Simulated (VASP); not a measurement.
# SnTe (P6_3/mmc) in VASP: single point with PBE

Aim: the single point of SnTe with PBE.

Program: VASP 6.6.1. These are calculated values, not measurements. Logs are shortened: lines on timing, memory, paths and dates and some standing lists are left out, and cuts for length are marked.

## (1) The cell of the first run

It takes space group P6_3/mmc (No. 194, hexagonal). Conventional cell: a = 4.457 Å, b = 4.457 Å, c = 5.344 Å, α = 90.00°, β = 90.00°, γ = 120.00°. Sn (site symmetry -6m2) has 5 Te at 2.57 to 2.67 Å within 3.4 Å. Within 3.4 Å of Te (site symmetry -6m2) lie 5 Sn at 2.57 to 2.67 Å.

## (2) Single point, PBE (22.99 Å³/atom)

POSCAR

```
SnTe
1.0
    4.4570484574      0.0000000000      0.0000000000
   -2.2285242287      3.8599171900      0.0000000000
    0.0000000000      0.0000000000      5.3443244474
Sn Te
2 2
Direct
    0.3333333333      0.6666666667     -0.0620037483
    0.6666666667      0.3333333333      0.4379962517
    0.3333333333      0.6666666667      0.4380037483
    0.6666666667      0.3333333333      0.9380037483
```

INCAR.step1

```
PREC = Accurate ; ENCUT = 400
EDIFF = 1E-6 ; ISMEAR = -1
SIGMA = 0.05 ; LREAL = F
LASPH = T ; NELM = 120
ALGO = Normal ; ISIF = 2
LWAVE = F ; LCHARG = T
GGA = PE ; NBANDS = 28
GGA_COMPAT = F ; NEDOS = 2001
LORBIT = 11
```

KPOINTS.step1

```
regular mesh
0
Gamma
  9 9 5
```

INCAR.step2

```
PREC = Accurate ; ENCUT = 400
EDIFF = 1E-6 ; ISMEAR = -5
SIGMA = 0.05 ; LREAL = F
LASPH = T ; NELM = 120
ALGO = Normal ; ISIF = 2
LWAVE = F ; LCHARG = F
GGA = PE ; LORBIT = 11
NEDOS = 1001 ; ICHARG = 11
GGA_COMPAT = F
```

KPOINTS.step2

```
regular mesh
0
Gamma
  14 14 8
```

Potentials or basis: VASP PAW PBE potentials, release 64 (Sn_d, Te).

Command:

```console
$ cat potpaw_PBE.64/Sn_d/POTCAR potpaw_PBE.64/Te/POTCAR > POTCAR
$ cp INCAR.step1 INCAR
$ cp KPOINTS.step1 KPOINTS
$ mpirun -np 1 vasp_std > vasp.out
$ cp INCAR.step2 INCAR
$ cp KPOINTS.step2 KPOINTS
$ mpirun -np 1 vasp_std > vasp.out
```

OUTCAR:

```text
PREC = Accurate
   ENCUT = 400
   EDIFF = 1E-6
   ISMEAR = -5
   LREAL = F
   LASPH = T
   NELM = 120
   ISIF = 2
   GGA = PE
   LORBIT = 11
   ICHARG = 11

 ion  position               nearest neighbor table
   1  0.333  0.667  0.938-   4 2.57   4 2.57   4 2.57   3 2.67   3 2.67   2 3.71   2 3.71   2 3.71
                             2 3.71   2 3.71   2 3.71
   2  0.667  0.333  0.438-   3 2.57   3 2.57   3 2.57   4 2.67   4 2.67   1 3.71   1 3.71   1 3.71
                             1 3.71   1 3.71   1 3.71
   3  0.333  0.667  0.438-   2 2.57   2 2.57   2 2.57   1 2.67   1 2.67
   4  0.667  0.333  0.938-   1 2.57   1 2.57   1 2.57   2 2.67   2 2.67

  LATTYP: Found a hexagonal cell.
 ALAT       =     4.4570484574
 C/A-ratio  =     1.1990725473

  Lattice vectors:

 A1 = (   4.4570484574,   0.0000000000,   0.0000000000)
 A2 = (  -2.2285242287,   3.8599171900,   0.0000000000)
 A3 = (   0.0000000000,   0.0000000000,   5.3443244474)

Analysis of symmetry for initial positions (statically):
=====================================================================
 Subroutine PRICEL returns:
 Original cell was already a primitive cell.

 Routine SETGRP: Setting up the symmetry group for a
 hexagonal supercell.

 Subroutine GETGRP returns: Found 12 space group operations
 (whereof  6 operations were pure point group operations)
 out of a pool of 24 trial point group operations.

The static configuration has the point symmetry C_3v.
 The point group associated with its full space group is C_6v.

Analysis of symmetry for dynamics (positions and initial velocities):
=====================================================================
 Subroutine PRICEL returns:
 Original cell was already a primitive cell.

 Routine SETGRP: Setting up the symmetry group for a
 hexagonal supercell.

 Subroutine GETGRP returns: Found 12 space group operations
 (whereof  6 operations were pure point group operations)
 out of a pool of 24 trial point group operations.

The dynamic configuration has the point symmetry C_3v.
 The point group associated with its full space group is C_6v.

 Subroutine INISYM returns: Found 12 space group operations
 (whereof  6 operations are pure point group operations),
 and found     1 'primitive' translations

----------------------------------------------------------------------------------------

                                     Primitive cell

  volume of cell :      91.9429

  direct lattice vectors                    reciprocal lattice vectors
     4.457048457  0.000000000  0.000000000     0.224363726  0.129536458  0.000000000
    -2.228524229  3.859917190  0.000000000     0.000000000  0.259072915  0.000000000
     0.000000000  0.000000000  5.344324447     0.000000000  0.000000000  0.187114388

  length of vectors
     4.457048457  4.457048457  5.344324447     0.259072915  0.259072915  0.187114388

  position of ions in fractional coordinates (direct lattice)
     0.333333333  0.666666667  0.937996252
     0.666666667  0.333333333  0.437996252
     0.333333333  0.666666667  0.438003748
     0.666666667  0.333333333  0.938003748

  ion indices of the primitive-cell ions
   primitive index   ion index
                 1           1
                 2           2
                 3           3
                 4           4

----------------------------------------------------------------------------------------

 KPOINTS: regular mesh

Automatic generation of k-mesh.
 Grid dimensions read from file:
 generate k-points for:   14   14    8

 Generating k-lattice:

  Cartesian coordinates                     Fractional coordinates (reciprocal lattice)
     0.016025980  0.009252604  0.000000000     0.071428571  0.000000000  0.000000000
     0.000000000  0.018505208  0.000000000     0.000000000  0.071428571  0.000000000
     0.000000000  0.000000000  0.023389299     0.000000000  0.000000000  0.125000000

  Length of vectors
     0.018505208  0.018505208  0.023389299

  Shift w.r.t. Gamma in fractional coordinates (k-lattice)
     0.000000000  0.000000000  0.000000000

 TETIRR: Found   1624 inequivalent tetrahedra from     9408

 Subroutine IBZKPT returns following result:
 ===========================================

 Found    120 irreducible k-points:

 Following reciprocal coordinates:
            Coordinates               Weight
  0.000000  0.000000  0.000000      1.000000
  0.071429  0.000000  0.000000      6.000000
  0.142857 -0.000000  0.000000      6.000000
  0.214286 -0.000000  0.000000      6.000000
  0.285714 -0.000000  0.000000      6.000000
  0.357143 -0.000000  0.000000      6.000000
[... 16 lines left out ...]
  0.285714  0.285714  0.000000      6.000000
  0.357143  0.285714  0.000000      6.000000
 [... further k-points ...]
   k-points           NKPTS =    120   k-points in BZ     NKDIM =    120   number of bands    NBANDS=     24
   number of dos      NEDOS =   1001   number of ions     NIONS =      4
   total plane-waves  NPLWV =  32400
   dimension x,y,z NGX =    30 NGY =   30 NGZ =   36
   dimension x,y,z NGXF=    60 NGYF=   60 NGZF=   72
   ions per type =               2   2
   NGX,Y,Z   is equivalent  to a cutoff of  11.19, 11.19, 11.20 a.u.
   NGXF,Y,Z  is equivalent  to a cutoff of  22.38, 22.38, 22.40 a.u.
 SYSTEM =  unknown system
   PREC   = accura    normal or accurate (medium, high low for compatibility)
   ISTART =      0    job   : 0-new  1-cont  2-samecut
   ICHARG =     11    charge: 1-file 2-atom 10-const
   ISPIN  =      1    spin polarized calculation?
   LNONCOLLINEAR =      F non collinear calculations
   LSORBIT =      F    spin-orbit coupling
   LASPH  =      T    aspherical Exc in radial PAW
   ENCUT  =  400.0 eV  29.40 Ry    5.42 a.u.   7.27  7.27  8.72*2*pi/ulx,y,z
   NELM   =    120;   NELMIN=  2; NELMDL=  0     # of ELM steps
   EDIFF  = 0.1E-05   stopping-criterion for ELM
   LREAL  =      F    real-space projection
   EDIFFG = 0.1E-04   stopping-criterion for IOM
   NSW    =      0    number of steps for IOM
   IBRION =     -1    ionic relax: 0-MD 1-quasi-New 2-CG
   NFREE  =      0    steps in history (QN), initial steepest desc. (CG)
   ISIF   =      2    stress and relaxation
   ISYM   =      2    0-nonsym 1-usesym 2-fastsym
   POTIM  = 0.5000    time-step for ionic-motion
   TEBEG  =    0.0;   TEEND  =   0.0 temperature during run
   PSTRESS=    0.0 pullay stress
   NELECT =      40.0000    total number of electrons
   NUPDOWN=      -1.0000    fix difference up-down
   EMIN   =  10.00;   EMAX   =-10.00  energy-range for DOS
   EFERMI =   0.00;   METHOD = LEGACY
   ISMEAR =    -5;   SIGMA  =   0.05  broadening in eV -4-tet -1-fermi 0-gaus
   EFERMI_NEDOS =   21; number of points for ismear=-14 and -15
   IALGO  =     38    algorithm
   IMIX   =      4    mixing-type and parameters
     AMIX     =   0.40;   BMIX     =  1.00
     AMIX_MAG =   1.60;   BMIX_MAG =  1.00
  volume/ion in A,a.u.               =      22.99       155.12
  Fermi-wavevector in a.u.,A,eV,Ry     =   1.240477  2.344162 20.936422  1.538784
  Thomas-Fermi vector in A             =   2.374916
   LORBIT       =     11    0 simple, 1 ext, 2 COOP (PROOUT), +10 PAW based schemes
   GGA     = PE    functional components
   LHFCALC =     F    Hartree Fock is set to
   AEXX    =    0.0000 exact exchange contribution
   IVDW    =     0    specifies the selected vdW correction
   LEPSILON=     F    determine dielectric tensor
   LRPA    =     F    only Hartree local field effects (RPA)
 non-spin polarized calculation
 Fermi weights with tetrahedron method with Bloechl corrections
  energy-cutoff  :      400.00
  volume of cell :       91.94
 maximum number of plane-waves:      1697
 NGX is ok and might be reduce to    30

 number of electron      40.0000000 magnetization

 Free energy of the ion-electron system (eV)
  ---------------------------------------------------
  ext. energy  EPLUGINS =         0.00000000
  ---------------------------------------------------
  free energy    TOTEN  =        -6.91363508 eV

  energy without entropy =       -6.91363508  energy(sigma->0) =       -6.91363508

 E-fermi :  11.6777     XC(G=0): -10.7498

 val. band max:       11.7192734298   @ k =   0.2143   0.2143   0.3750
 cond. band min:      11.6305222702   @ k =   0.1429   0.0714   0.5000
 fundamental gap:     -0.0887511596
 Fermi energy:        11.6777423314

 k-point     1 :       0.0000    0.0000    0.0000
  band No.  band energies     occupation
      1     -11.3400      2.00000
      2     -11.1676      2.00000
      3     -11.1675      2.00000
      4     -11.1650      2.00000
      5     -11.1650      2.00000
      6     -11.1544      2.00000
[... 16 lines left out ...]
     23      14.1710      0.00000
     24      14.1743      0.00000

 k-point     2 :       0.0714    0.0000    0.0000
  band No.  band energies     occupation
      1     -11.3390      2.00000
      2     -11.1723      2.00000
      3     -11.1672      2.00000
      4     -11.1657      2.00000
      5     -11.1624      2.00000
      6     -11.1494      2.00000
[... 16 lines left out ...]
     23      14.1773      0.00000
     24      14.3478      0.00000

 k-point     3 :       0.1429   -0.0000    0.0000
  band No.  band energies     occupation
      1     -11.3361      2.00000
      2     -11.1843      2.00000
      3     -11.1651      2.00000
      4     -11.1618      2.00000
      5     -11.1565      2.00000
      6     -11.1429      2.00000
[... 16 lines left out ...]
     23      14.2858      0.00000
     24      14.8583      0.00000
[... 514 lines left out ...]
 k-point    23 :       0.2857    0.2857    0.0000
  band No.  band energies     occupation
      1     -11.2946      2.00000
      2     -11.2608      2.00000
      3     -11.1474      2.00000
      4     -11.1327      2.00000
      5     -11.1305      2.00000
      6     -11.1234      2.00000
[... 16 lines left out ...]
     23      15.0349      0.00000
     24      15.7305      0.00000

 k-point    24 :       0.3571    0.2857    0.0000
  band No.  band energies     occupation
      1     -11.2866      2.00000
      2     -11.2700      2.00000
      3     -11.1470      2.00000
      4     -11.1311      2.00000
      5     -11.1309      2.00000
      6     -11.1241      2.00000
[... 16 lines left out ...]
     23      15.0034      0.00000
     24      15.9753      0.00000

 [... further k-points ...]

------------------------ aborting loop because EDIFF is reached ----------------------------------------

  FORCE on cell =-STRESS in cart. coord.  units (eV):
  Direction    XX          YY          ZZ          XY          YZ          ZX
  --------------------------------------------------------------------------------------
  -------------------------------------------------------------------------------------
  Total       32.0992092     32.0992092     31.0267308      0.0000000     -0.0000000      0.0000000
  in kB      559.3540103    559.3540103    540.6652296      0.0000000     -0.0000000      0.0000000
  external PRESSURE =     553.1244167 kB  Pullay stress =       0.0000000 kB

 VOLUME and BASIS-vectors are now :
 -----------------------------------------------------------------------------
  energy-cutoff  :      400.00
  volume of cell :       91.94
      direct lattice vectors                 reciprocal lattice vectors
     4.457048457  0.000000000  0.000000000     0.224363726  0.129536458  0.000000000
    -2.228524229  3.859917190  0.000000000     0.000000000  0.259072915  0.000000000
     0.000000000  0.000000000  5.344324447     0.000000000  0.000000000  0.187114388

 POSITION                                       TOTAL-FORCE (eV/Angst)
 -----------------------------------------------------------------------------------
     -0.00000      2.57328      5.01296        -0.000000      0.000000      0.000500
      2.22852      1.28664      2.34079         0.000000      0.000000      0.000500
     -0.00000      2.57328      2.34083         0.000000     -0.000000     -0.000500
      2.22852      1.28664      5.01300        -0.000000      0.000000     -0.000500
 -----------------------------------------------------------------------------------
    total drift:                               -0.000000      0.000000      0.000137

  FREE ENERGIE OF THE ION-ELECTRON SYSTEM (eV)
  ---------------------------------------------------
  free  energy   TOTEN  =        -6.9136350806 eV

  energy  without entropy=       -6.9136350806  energy(sigma->0) =       -6.91363508

 total charge

# of ion       s       p       d       tot
------------------------------------------
    1        1.273   1.406  10.131  12.811
    2        1.273   1.406  10.131  12.811
    3        1.393   2.133   0.159   3.686
    4        1.393   2.133   0.159   3.686
--------------------------------------------------
tot          5.332   7.080  20.581  32.993
```

Wall time 4.7 min (1 thread of Intel Xeon 8259CL, shared host); peak memory 0.28 GiB.

Results:

```yaml
Valence_electrons_inside_the_program's_atomic_spheres: Sn 12.81; Te 3.69
```

Caveat: the bands computed are all filled at some k points, so no gap is given; spin-orbit coupling is left out, which moves the levels of the heavy elements.
